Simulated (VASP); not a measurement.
# CoH4 (P4/mmm) in VASP: single point with PBE

Aim: the single point of CoH4 with PBE.

Everything below comes from runs of VASP 6.6.1. Logs are shortened: lines on timing, memory, paths and dates and some standing lists are left out, and cuts for length are marked.

## 1. The cell of the first run

It takes space group P4/mmm (No. 123, tetragonal). The conventional cell has a = 2.550 Å, b = 2.550 Å, c = 5.392 Å, α = 90.00°, β = 90.00°, γ = 90.00°. Co (site symmetry 4/mmm) has 8 H at 1.63 Å within 2.2 Å. Within 2.2 Å of H (site symmetry 2mm) lie 2 Co at 1.63 Å and 5 H at 1.80 to 2.02 Å.

## 2. Single point, PBE

INCAR reads:

```
SYSTEM = CoH4
  ALGO = Normal
  EDIFF = 1E-6
  ENCUT = 600
  GGA = PE
  GGA_COMPAT = .False.
  ISIF = 2
  ISMEAR = 0
  LASPH = .True.
  LCHARG = .False.
  LREAL = .False.
  LWAVE = .False.
  NBANDS = 24
  NELM = 120
  PREC = Accurate
  SIGMA = 0.2
```

KPOINTS reads:

```
k-points
0
Gamma
  8 8 2
  0 0 0
```

POSCAR reads:

```
CoH4
1.0
    2.5502397729      0.0000000000      0.0000000000
    0.0000000000      2.5502397729      0.0000000000
    0.0000000000      0.0000000000     10.7848092435
Co H
2 8
Direct
    1.0000000000      0.0000000000      0.0000000000
    1.0000000000      0.0000000000      0.5000000000
    0.5000000000      0.0000000000      0.4065241004
    0.5000000000      0.0000000000      0.9065241004
    0.0000000000      0.5000000000      0.0934758996
    0.0000000000      0.5000000000      0.5934758996
    0.0000000000      0.5000000000      0.4065241004
    0.0000000000      0.5000000000      0.9065241004
    0.5000000000      0.0000000000      0.0934758996
    0.5000000000      0.0000000000      0.5934758996
```

Potentials or basis: VASP PAW PBE potentials, release 64 (Co, H).

Launch:

```bash
cat potpaw_PBE.64/Co/POTCAR potpaw_PBE.64/H/POTCAR > POTCAR
mpirun -np 1 vasp_std > vasp.out
```

OUTCAR:

```text
SYSTEM = CoH4
   EDIFF = 1E-6
   ENCUT = 600
   GGA = PE
   ISIF = 2
   ISMEAR = 0
   LASPH = .True.
   LREAL = .False.
   NELM = 120
   PREC = Accurate

 ion  position               nearest neighbor table
   1  0.000  0.000  0.000-   4 1.63   5 1.63   8 1.63   9 1.63   5 1.63   8 1.63   4 1.63   9 1.63

   2  0.000  0.000  0.500-   3 1.63   6 1.63   7 1.63  10 1.63   6 1.63   7 1.63   3 1.63  10 1.63

   3  0.500  0.000  0.407-   2 1.63   2 1.63
   4  0.500  0.000  0.907-   1 1.63   1 1.63
   5  0.000  0.500  0.093-   1 1.63   1 1.63
   6  0.000  0.500  0.593-   2 1.63   2 1.63
   7  0.000  0.500  0.407-   2 1.63   2 1.63
   8  0.000  0.500  0.907-   1 1.63   1 1.63
   9  0.500  0.000  0.093-   1 1.63   1 1.63
  10  0.500  0.000  0.593-   2 1.63   2 1.63
[... 7 lines left out ...]
 A1 = (   2.5502397729,   0.0000000000,   0.0000000000)
 A2 = (   0.0000000000,   2.5502397729,   0.0000000000)
 A3 = (   0.0000000000,   0.0000000000,  10.7848092435)

Analysis of symmetry for initial positions (statically):
=====================================================================
 Subroutine PRICEL returns following result:

  LATTYP: Found a simple tetragonal cell.
 ALAT       =     2.5502397729
 C/A-ratio  =     2.1144696585

  Lattice vectors:

 A1 = (   2.5502397729,   0.0000000000,   0.0000000000)
 A2 = (   0.0000000000,   2.5502397729,   0.0000000000)
 A3 = (   0.0000000000,   0.0000000000,   5.3924046217)

   2 primitive cells build up your supercell.

 Routine SETGRP: Setting up the symmetry group for a
 simple tetragonal supercell.

 Subroutine GETGRP returns: Found 16 space group operations
 (whereof 16 operations were pure point group operations)
 out of a pool of 16 trial point group operations.

The static configuration has the point symmetry D_4h.

Analysis of symmetry for dynamics (positions and initial velocities):
=====================================================================
 Subroutine PRICEL returns following result:

  LATTYP: Found a simple tetragonal cell.
 ALAT       =     2.5502397729
 C/A-ratio  =     2.1144696585

  Lattice vectors:

 A1 = (   2.5502397729,   0.0000000000,   0.0000000000)
 A2 = (   0.0000000000,   2.5502397729,   0.0000000000)
 A3 = (   0.0000000000,   0.0000000000,   5.3924046217)

   2 primitive cells build up your supercell.
[... 118 lines left out ...]
   IBRION =     -1    ionic relax: 0-MD 1-quasi-New 2-CG
   NFREE  =      0    steps in history (QN), initial steepest desc. (CG)
   ISIF   =      2    stress and relaxation
   ISYM   =      2    0-nonsym 1-usesym 2-fastsym
   POTIM  = 0.5000    time-step for ionic-motion
   TEBEG  =    0.0;   TEEND  =   0.0 temperature during run
   PSTRESS=    0.0 pullay stress
   NELECT =      26.0000    total number of electrons
   NUPDOWN=      -1.0000    fix difference up-down
   EMIN   =  10.00;   EMAX   =-10.00  energy-range for DOS
   EFERMI =   0.00;   METHOD = LEGACY
   ISMEAR =     0;   SIGMA  =   0.20  broadening in eV -4-tet -1-fermi 0-gaus
   EFERMI_NEDOS =   21; number of points for ismear=-14 and -15
   IALGO  =     38    algorithm
   IMIX   =      4    mixing-type and parameters
     AMIX     =   0.40;   BMIX     =  1.00
     AMIX_MAG =   1.60;   BMIX_MAG =  1.00
  volume/ion in A,a.u.               =       7.01        47.33
  Fermi-wavevector in a.u.,A,eV,Ry     =   1.176001  2.222320 18.816571  1.382979
  Thomas-Fermi vector in A             =   2.312372
   LORBIT       =      0    0 simple, 1 ext, 2 COOP (PROOUT), +10 PAW based schemes
   GGA     = PE    functional components
   LHFCALC =     F    Hartree Fock is set to
   AEXX    =    0.0000 exact exchange contribution
   IVDW    =     0    specifies the selected vdW correction
   LEPSILON=     F    determine dielectric tensor
   LRPA    =     F    only Hartree local field effects (RPA)
 non-spin polarized calculation
 Gauss-broadening in eV      SIGMA  =   0.20
  energy-cutoff  :      600.00
  volume of cell :       70.14
 maximum number of plane-waves:      2370
   NGX = 11   NGY = 11   NGZ = 43

 number of electron      26.0000013 magnetization

 Free energy of the ion-electron system (eV)
  ---------------------------------------------------
  ext. energy  EPLUGINS =         0.00000000
  ---------------------------------------------------
  free energy    TOTEN  =       -39.49189349 eV

  energy without entropy =      -39.45775421  energy(sigma->0) =      -39.47482385

 E-fermi :   1.6252     XC(G=0):  -8.9866

 val. band max:        1.6191686685   @ k =   0.3750   0.1250   0.5000
 cond. band min:       1.7323359078   @ k =   0.3750   0.1250   0.0000
 fundamental gap:      0.1131672392
 Fermi energy:         1.6251510885

 k-point     1 :       0.0000    0.0000    0.0000
  band No.  band energies     occupation
      1      -8.9833      2.00000
      2      -8.8662      2.00000
      3      -5.3768      2.00000
      4      -4.9919      2.00000
      5      -2.9995      2.00000
      6      -2.9975      2.00000
[... 637 lines left out ...]
     23      15.3216      0.00000
     24      15.3216      0.00000

 [... further k-points ...]

------------------------ aborting loop because EDIFF is reached ----------------------------------------

  FORCE on cell =-STRESS in cart. coord.  units (eV):
  Direction    XX          YY          ZZ          XY          YZ          ZX
  --------------------------------------------------------------------------------------
  -------------------------------------------------------------------------------------
  Total       -0.0156196     -0.0156196     -0.0882041      0.0000000     -0.0000000     -0.0000000
  in kB       -0.3567838     -0.3567838     -2.0147674      0.0000000     -0.0000000     -0.0000000
  external PRESSURE =      -0.9094450 kB  Pullay stress =       0.0000000 kB

 VOLUME and BASIS-vectors are now :
 -----------------------------------------------------------------------------
  energy-cutoff  :      600.00
  volume of cell :       70.14
      direct lattice vectors                 reciprocal lattice vectors
     2.550239773  0.000000000  0.000000000     0.392119992  0.000000000  0.000000000
     0.000000000  2.550239773  0.000000000     0.000000000  0.392119992  0.000000000
     0.000000000  0.000000000 10.784809243     0.000000000  0.000000000  0.092723012

 POSITION                                       TOTAL-FORCE (eV/Angst)
 -----------------------------------------------------------------------------------
      0.00000      0.00000      0.00000        -0.000000      0.000000     -0.000000
      0.00000      0.00000      5.39240        -0.000000      0.000000     -0.000000
      1.27512      0.00000      4.38428         0.000000     -0.000000      0.003991
      1.27512      0.00000      9.77669        -0.000000     -0.000000      0.003991
      0.00000      1.27512      1.00812         0.000000      0.000000     -0.003991
      0.00000      1.27512      6.40052         0.000000     -0.000000     -0.003991
      0.00000      1.27512      4.38428         0.000000     -0.000000      0.003991
      0.00000      1.27512      9.77669         0.000000     -0.000000      0.003991
      1.27512      0.00000      1.00812         0.000000     -0.000000     -0.003991
      1.27512      0.00000      6.40052         0.000000     -0.000000     -0.003991
 -----------------------------------------------------------------------------------
    total drift:                                0.000000      0.000000      0.000000

  FREE ENERGIE OF THE ION-ELECTRON SYSTEM (eV)
  ---------------------------------------------------
  free  energy   TOTEN  =       -39.4918934861 eV

  energy  without entropy=      -39.4577542087  energy(sigma->0) =      -39.47482385
```

stdout:

```text
POSCAR found type information on POSCAR CoH
 POSCAR found :  2 types and      10 ions
 scaLAPACK will be used
 LDA part: xc-table for (Slater+PW92), standard interpolation
 POSCAR, INCAR and KPOINTS ok, starting setup
 FFT: planning ... GRIDC
 FFT: planning ... GRID_SOFT
 FFT: planning ... GRID
 WAVECAR not read
 entering main loop
```

Run time: 71 s. Hardware: 1 thread of Intel Xeon (Emerald Rapids), shared host; peak memory 0.21 GiB.

Results:

* Free energy: -39.4919 eV
* Pressure: -0.1 GPa
* Largest force: 0.004 eV/Å
* Band gap on the k mesh: zero (bands 13 and 14 overlap by 2.35 eV)

Forces in eV/Å, atoms in the order of the input:
```
Co   0.000  0.000  0.000
Co   0.000  0.000  0.000
H    0.000  0.000  0.004
H    0.000  0.000  0.004
H    0.000  0.000 -0.004
H    0.000  0.000 -0.004
H    0.000  0.000  0.004
H    0.000  0.000  0.004
H    0.000  0.000 -0.004
H    0.000  0.000 -0.004
```

Stress tensor (GPa, compression positive):
```
-0.04  0.00  0.00
 0.00 -0.04  0.00
 0.00  0.00 -0.20
```

Caveat: the run has no spin polarisation. Spin polarisation is off, so any magnetic state and its effect on volume and gap are missing.

The gap in the log of VASP goes by the Fermi energy; the results here count the filled bands.